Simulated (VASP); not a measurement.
# NbNO3 (R-3c) in VASP: relaxation of cell and atoms with PBE

Aim: the relaxation of cell and atoms of NbNO3 with PBE.

All numbers are computed with VASP 6.6.1; they aren't measurements. Logs are shortened: lines on timing, memory, paths and dates and some standing lists are left out, and cuts for length are marked.

## 1. The cell of the first run

It takes space group R-3c (No. 167, trigonal). Conventional cell: a = 4.779 Å, b = 4.779 Å, c = 15.541 Å, α = 90.00°, β = 90.00°, γ = 120.00°. Nb (site symmetry -3) has 6 O at 1.89 Å within 2.5 Å. N (site symmetry 32) has 12 O at 2.32 to 2.94 Å and 6 Nb at 3.05 Å within 3.1 Å. Within 2.5 Å of O (site symmetry 2) lie 2 Nb at 1.89 Å and 2 N at 2.32 to 2.46 Å and 4 O at 2.39 Å.

## 2. Relaxation of cell and atoms, PBE

Contents of INCAR:

```
SYSTEM = NbNO3
ALGO = Normal
EDIFF = 1E-7
EDIFFG = -0.03
ENCUT = 600
GGA = PE
IBRION = 2
ISIF = 3
ISMEAR = 1
LASPH = .True.
LCHARG = .False.
LREAL = .False.
LWAVE = .False.
NELM = 100
NSW = 100
PREC = Accurate
SIGMA = 0.0258
```

Contents of KPOINTS:

```
k-points
0
Gamma
  5 5 5
  0 0 0
```

Contents of POSCAR:

```
NbNO3
1.0
    1.9457890000     -4.3651950000      0.0000000000
    0.0000000000      2.6162640000     -3.9995270000
    5.8693410000      0.0000000000      0.0000000000
Nb N O
2 2 6
Direct
    0.0000000000      0.0000000000      0.0000000000
    0.0000000000      0.5000000000      0.5000000000
    0.5000000000      0.7500000000      0.7500000000
    0.5000000000      0.2500000000      0.2500000000
    0.9860000000      0.7500000000      0.7500000000
    0.5000000000      0.2360000000      0.7500000000
    0.0140000000      0.2640000000      0.7500000000
    0.0140000000      0.2500000000      0.2500000000
    0.5000000000      0.7640000000      0.2500000000
    0.9860000000      0.7360000000      0.2500000000
```

Potentials or basis: VASP PAW PBE potentials, release 64 (Nb_sv, N, O).

Run with:

```bash
$ cat potpaw_PBE.64/Nb_sv/POTCAR potpaw_PBE.64/N/POTCAR potpaw_PBE.64/O/POTCAR > POTCAR
$ mpirun -np 1 vasp_std > vasp.out
```

OUTCAR:

```text
SYSTEM = NbNO3
   EDIFF = 1E-7
   EDIFFG = -0.03
   ENCUT = 600
   GGA = PE
   IBRION = 2
   ISIF = 3
   ISMEAR = 1
   LASPH = .True.
   LREAL = .False.
   NELM = 100
   NSW = 100
   PREC = Accurate

 ion  position               nearest neighbor table
   1  0.000  0.000  0.000-   5 1.89   8 1.89   7 1.89  10 1.89   6 1.89   9 1.89
   2  0.000  0.500  0.500-   7 1.89  10 1.89   8 1.89   5 1.89   9 1.89   6 1.89
   3  0.500  0.750  0.750-
   4  0.500  0.250  0.250-
   5  0.986  0.750  0.750-   1 1.89   2 1.89
   6  0.500  0.236  0.750-   1 1.89   2 1.89
   7  0.014  0.264  0.750-   2 1.89   1 1.89
   8  0.014  0.250  0.250-   1 1.89   2 1.89
   9  0.500  0.764  0.250-   1 1.89   2 1.89
  10  0.986  0.736  0.250-   2 1.89   1 1.89

  LATTYP: Found a trigonal (rhomboedric) cell.
 ALAT       =     5.8693471667
 COS(alpha) =     0.6684818411

  Lattice vectors:

 A1 = (   3.9235520000,   1.7489310000,   3.9995270000)
 A2 = (   5.8693410000,   0.0000000000,   0.0000000000)
 A3 = (   3.9235520000,   4.3651950000,   0.0000000000)

Analysis of symmetry for initial positions (statically):
=====================================================================
 Subroutine PRICEL returns:
 Original cell was already a primitive cell.

 Routine SETGRP: Setting up the symmetry group for a
 trigonal (rhombohedral) supercell.

 Subroutine GETGRP returns: Found 12 space group operations
 (whereof  6 operations were pure point group operations)
 out of a pool of 12 trial point group operations.

The static configuration has the point symmetry S_6 .
 The point group associated with its full space group is D_3d.

Analysis of symmetry for dynamics (positions and initial velocities):
=====================================================================
 Subroutine PRICEL returns:
 Original cell was already a primitive cell.

 Routine SETGRP: Setting up the symmetry group for a
 trigonal (rhombohedral) supercell.

 Subroutine GETGRP returns: Found 12 space group operations
 (whereof  6 operations were pure point group operations)
 out of a pool of 12 trial point group operations.

The dynamic configuration has the point symmetry S_6 .
 The point group associated with its full space group is D_3d.

 Subroutine INISYM returns: Found 12 space group operations
 (whereof  6 operations are pure point group operations),
 and found     1 'primitive' translations

----------------------------------------------------------------------------------------

                                     Primitive cell

  volume of cell :     102.4712

  direct lattice vectors                    reciprocal lattice vectors
     1.945789000 -4.365195000  0.000000000     0.000000000 -0.229084840 -0.149854326
     0.000000000  2.616264000 -3.999527000     0.000000000  0.000000000 -0.250029566
     5.869341000  0.000000000  0.000000000     0.170376879  0.075945624  0.049679325

  length of vectors
     4.779228203  4.779231480  5.869341000     0.273744741  0.250029566  0.193038996

  position of ions in fractional coordinates (direct lattice)
     0.000000000  0.000000000  0.000000000
     1.000000000  0.500000000  0.500000000
     0.500000000  0.750000000  0.750000000
     0.500000000  0.250000000  0.250000000
     0.986000000  0.750000000  0.750000000
     0.500000000  0.236000000  0.750000000
     0.014000000  0.264000000  0.750000000
     0.014000000  0.250000000  0.250000000
     0.500000000  0.764000000  0.250000000
     0.986000000  0.736000000  0.250000000

  ion indices of the primitive-cell ions
   primitive index   ion index
                 1           1
                 2           2
                 3           3
                 4           4
                 5           5
                 6           6
                 7           7
                 8           8
                 9           9
                10          10

----------------------------------------------------------------------------------------

 KPOINTS: k-points

Automatic generation of k-mesh.
 Grid dimensions read from file:
 generate k-points for:    5    5    5

 Generating k-lattice:

  Cartesian coordinates                     Fractional coordinates (reciprocal lattice)
     0.000000000 -0.045816968 -0.029970865     0.200000000  0.000000000  0.000000000
     0.000000000  0.000000000 -0.050005913     0.000000000  0.200000000  0.000000000
     0.034075376  0.015189125  0.009935865     0.000000000  0.000000000  0.200000000

  Length of vectors
     0.054748948  0.050005913  0.038607799

  Shift w.r.t. Gamma in fractional coordinates (k-lattice)
     0.000000000  0.000000000  0.000000000

 Subroutine IBZKPT returns following result:
 ===========================================

 Found     19 irreducible k-points:

 Following reciprocal coordinates:
            Coordinates               Weight
  0.000000  0.000000  0.000000      1.000000
  0.200000  0.000000  0.000000      6.000000
  0.400000  0.000000  0.000000      6.000000
  0.000000  0.200000  0.000000      6.000000
  0.200000  0.200000  0.000000     12.000000
  0.400000  0.200000  0.000000      6.000000
[... 11 lines left out ...]
 -0.000000 -0.000000  0.400000      2.000000
 -0.200000 -0.000000  0.400000      6.000000
   k-points           NKPTS =     19   k-points in BZ     NKDIM =     19   number of bands    NBANDS=     43
   number of dos      NEDOS =    301   number of ions     NIONS =     10
   total plane-waves  NPLWV =  76800
   dimension x,y,z NGX =    40 NGY =   40 NGZ =   48
   dimension x,y,z NGXF=    80 NGYF=   80 NGZF=   96
   ions per type =               2   2   6
   NGX,Y,Z   is equivalent  to a cutoff of  13.91, 13.91, 13.60 a.u.
   NGXF,Y,Z  is equivalent  to a cutoff of  27.83, 27.83, 27.19 a.u.
 SYSTEM =  NbNO3
   PREC   = accura    normal or accurate (medium, high low for compatibility)
   ISTART =      0    job   : 0-new  1-cont  2-samecut
   ICHARG =      2    charge: 1-file 2-atom 10-const
   ISPIN  =      1    spin polarized calculation?
   LNONCOLLINEAR =      F non collinear calculations
   LSORBIT =      F    spin-orbit coupling
   LASPH  =      T    aspherical Exc in radial PAW
   ENCUT  =  600.0 eV  44.10 Ry    6.64 a.u.   9.55  9.55 11.72*2*pi/ulx,y,z
   NELM   =    100;   NELMIN=  2; NELMDL= -5     # of ELM steps
   EDIFF  = 0.1E-06   stopping-criterion for ELM
   LREAL  =      F    real-space projection
   EDIFFG = -.3E-01   stopping-criterion for IOM
   NSW    =    100    number of steps for IOM
   IBRION =      2    ionic relax: 0-MD 1-quasi-New 2-CG
   NFREE  =      1    steps in history (QN), initial steepest desc. (CG)
   ISIF   =      3    stress and relaxation
   ISYM   =      2    0-nonsym 1-usesym 2-fastsym
   POTIM  = 0.5000    time-step for ionic-motion
   TEBEG  =    0.0;   TEEND  =   0.0 temperature during run
   PSTRESS=    0.0 pullay stress
   NELECT =      72.0000    total number of electrons
   NUPDOWN=      -1.0000    fix difference up-down
   EMIN   =  10.00;   EMAX   =-10.00  energy-range for DOS
   EFERMI =   0.00;   METHOD = LEGACY
   ISMEAR =     1;   SIGMA  =   0.03  broadening in eV -4-tet -1-fermi 0-gaus
   EFERMI_NEDOS =   21; number of points for ismear=-14 and -15
   IALGO  =     38    algorithm
   IMIX   =      4    mixing-type and parameters
     AMIX     =   0.40;   BMIX     =  1.00
     AMIX_MAG =   1.60;   BMIX_MAG =  1.00
  volume/ion in A,a.u.               =      10.25        69.15
  Fermi-wavevector in a.u.,A,eV,Ry     =   1.455409  2.750325 28.820078  2.118216
  Thomas-Fermi vector in A             =   2.572447
   LORBIT       =      0    0 simple, 1 ext, 2 COOP (PROOUT), +10 PAW based schemes
   GGA     = PE    functional components
   LHFCALC =     F    Hartree Fock is set to
   AEXX    =    0.0000 exact exchange contribution
   IVDW    =     0    specifies the selected vdW correction
   LEPSILON=     F    determine dielectric tensor
   LRPA    =     F    only Hartree local field effects (RPA)
 conjugate gradient relaxation of ions
 non-spin polarized calculation
 Methfessel and Paxton  Order N= 1 SIGMA  =   0.03
  energy-cutoff  :      600.00
  volume of cell :      102.47
 maximum number of plane-waves:      3461
 NGX is ok and might be reduce to    40

--------------------------------------- Ionic step        1  -------------------------------------------

 number of electron      72.0000007 magnetization

 Free energy of the ion-electron system (eV)
  ---------------------------------------------------
  ext. energy  EPLUGINS =         0.00000000
  ---------------------------------------------------
  free energy    TOTEN  =       -67.78786626 eV

  energy without entropy =      -67.78658682  energy(sigma->0) =      -67.78743978

------------------------ aborting loop because EDIFF is reached ----------------------------------------

  FORCE on cell =-STRESS in cart. coord.  units (eV):
  Direction    XX          YY          ZZ          XY          YZ          ZX
  --------------------------------------------------------------------------------------
  -------------------------------------------------------------------------------------
  Total       22.2598267     22.8266524     22.9071142     -0.3152986     -0.0919223     -0.2062511
  in kB      348.0412635    356.9038093    358.1618624     -4.9298199     -1.4372425     -3.2248187
  external PRESSURE =     354.3689784 kB  Pullay stress =       0.0000000 kB
[... 29 lines left out ...]
  energy  without entropy=      -67.7865868182  energy(sigma->0) =      -67.78743978

--------------------------------------- Ionic step        2  -------------------------------------------

 number of electron      72.0000006 magnetization

 E-fermi :   1.8641     XC(G=0):  -9.9277

 val. band max:        1.8574141739   @ k =   0.2000   0.2000   0.0000
 cond. band min:       1.8692749942   @ k =  -0.4000   0.0000   0.2000
 fundamental gap:      0.0118608203
 Fermi energy:         1.8641279304

 k-point     1 :       0.0000    0.0000    0.0000
  band No.  band energies     occupation
      1     -54.2202      2.00000
      2     -54.2172      2.00000
      3     -30.2183      2.00000
      4     -30.2182      2.00000
      5     -30.1711      2.00000
      6     -30.1711      2.00000
[... 944 lines left out ...]
  FREE ENERGIE OF THE ION-ELECTRON SYSTEM (eV)
  ---------------------------------------------------
  free  energy   TOTEN  =       -69.3061019597 eV

  energy  without entropy=      -69.3054298046  energy(sigma->0) =      -69.30587791

[... ionic steps 4 to 25 ...]

--------------------------------------- Ionic step       26  -------------------------------------------

 number of electron      71.9999995 magnetization

------------------------ aborting loop because EDIFF is reached ----------------------------------------

  FORCE on cell =-STRESS in cart. coord.  units (eV):
  Direction    XX          YY          ZZ          XY          YZ          ZX
  --------------------------------------------------------------------------------------
  -------------------------------------------------------------------------------------
  Total       -0.4714833      0.2871942      0.3948200     -0.4220380     -0.1230602     -0.2760743
  in kB       -7.0983308      4.3238001      5.9441406     -6.3539164     -1.8527108     -4.1563855
  external PRESSURE =       1.0565366 kB  Pullay stress =       0.0000000 kB
[... 73 lines left out ...]
  energy  without entropy=      -73.7698786068  energy(sigma->0) =      -73.76985700

--------------------------------------- Ionic step       28  -------------------------------------------

 number of electron      71.9999994 magnetization

 Free energy of the ion-electron system (eV)
  ---------------------------------------------------
  ext. energy  EPLUGINS =         0.00000000
  ---------------------------------------------------
  free energy    TOTEN  =       -73.76992929 eV

  energy without entropy =      -73.76996295  energy(sigma->0) =      -73.76994051

 E-fermi :   6.2265     XC(G=0): -11.3139

 val. band max:        6.2169593418   @ k =   0.4000   0.0000   0.0000
 cond. band min:       6.2855623450   @ k =   0.0000   0.0000   0.0000
 fundamental gap:      0.0686030031
 Fermi energy:         6.2264997213

 k-point     1 :       0.0000    0.0000    0.0000
  band No.  band energies     occupation
      1     -50.7015      2.00000
      2     -50.6877      2.00000
      3     -26.9359      2.00000
      4     -26.8716      2.00000
      5     -26.8716      2.00000
      6     -26.7318      2.00000
[... 900 lines left out ...]
  FREE ENERGIE OF THE ION-ELECTRON SYSTEM (eV)
  ---------------------------------------------------
  free  energy   TOTEN  =       -73.7699292851 eV

  energy  without entropy=      -73.7699629461  energy(sigma->0) =      -73.76994051

 reached required accuracy - stopping structural energy minimisation
```

Wall time 64 min (1 thread of Intel Xeon Platinum 8259CL at 2.50GHz (Skylake/Cascade Lake), shared host); peak memory 0.34 GiB.

What came out:

```yaml
Free_energy: -73.7699 eV
Relaxed_volume: 10.64 Å³/atom
Relaxed_cell: a = 4.993 Å, b = 4.993 Å, c = 5.708 Å, α = 90.00°, β = 64.06°, γ = 120.00°
Space_group_after_relaxing_to_0.1_Å: R-3c (No. 167)
Energy_gained_by_relaxing: 598.2 meV/atom
Ionic_steps: 28
Pressure_after_relaxing: 0.2 GPa
Largest_force_after_relaxing: 0.018 eV/Å
Band_gap_on_the_k_mesh: zero (bands 36 and 37 overlap by 0.01 eV)
```

Forces in eV/Å, atoms in the order of the input:
```
Nb   0.000  0.000  0.000
Nb   0.000  0.000  0.000
N    0.000  0.000  0.000
N    0.000  0.000  0.000
O   -0.007  0.016  0.000
O    0.000 -0.010  0.015
O    0.007 -0.006 -0.015
O    0.007 -0.016  0.000
O    0.000  0.010 -0.015
O   -0.007  0.006  0.015
```

The path:
```tsv
step	energy change (eV)	largest force (eV/Å)	pressure (GPa)	volume (Å³)
1	0.0000	0.7123	35.44	102.47
2	0.3610	0.3983	-23.66	139.89
3	-1.5182	0.5899	-1.65	118.22
4	-1.5202	0.5951	-0.80	117.70
5	-1.8546	0.6618	-1.09	118.81
6	-2.3899	0.5960	-2.30	120.84
7	-2.4803	0.2773	-8.68	122.44
8	-2.6051	0.4767	-4.69	122.02
9	-2.6979	0.8979	9.63	112.70
10	-2.7443	0.7266	3.92	116.05
11	-2.9503	0.8440	4.00	114.77
12	-3.7663	1.1441	2.24	111.00
13	-5.4389	0.2452	-3.29	103.66
14	-5.2888	0.8176	-2.87	101.24
15	-5.4624	0.0198	-3.35	103.06
16	-4.7750	1.3442	16.12	94.61
17	-5.5113	0.1473	0.09	101.31
18	-5.5119	0.1706	0.41	101.15
19	-5.6349	0.1133	1.13	101.96
20	-5.9102	0.0732	2.66	103.95
21	-5.4837	0.0664	3.71	106.00
22	-5.9594	0.1165	2.94	104.60
23	-5.9619	0.1087	3.11	104.87
24	-5.8024	0.0579	-9.26	112.05
25	-5.9764	0.0987	0.01	106.47
26	-5.9764	0.0989	0.11	106.42
27	-5.9820	0.0315	0.17	106.36
28	-5.9821	0.0176	0.16	106.37
```

Final structure:
```
Nb N O
1.0
     2.03285   -4.56051    0.00000
     0.00000    2.73333   -4.17848
     5.70353   -0.19097   -0.12492
Nb N O
2 2 6
Direct
  0.00000 0.00000 0.00000
  0.00000 0.50000 0.50000
  0.50000 0.75000 0.75000
  0.50000 0.25000 0.25000
  0.85958 0.75000 0.75000
  0.50000 0.10958 0.75000
  0.14042 0.39042 0.75000
  0.14042 0.25000 0.25000
  0.50000 0.89042 0.25000
  0.85958 0.60958 0.25000
```

Levels at points of the mesh, in eV from the Fermi level:
| k point | band 33 | band 34 | band 35 | band 36 | band 37 | band 38 | band 39 | band 40 |
| --- | --- | --- | --- | --- | --- | --- | --- | --- |
| (0.00, 0.00, 0.00) | -2.06 | -1.55 | -0.75 | -0.02 | -0.02 | 0.06 | 0.57 | 0.88 |

The gap in the log of VASP goes by the Fermi energy; the results here count the filled bands.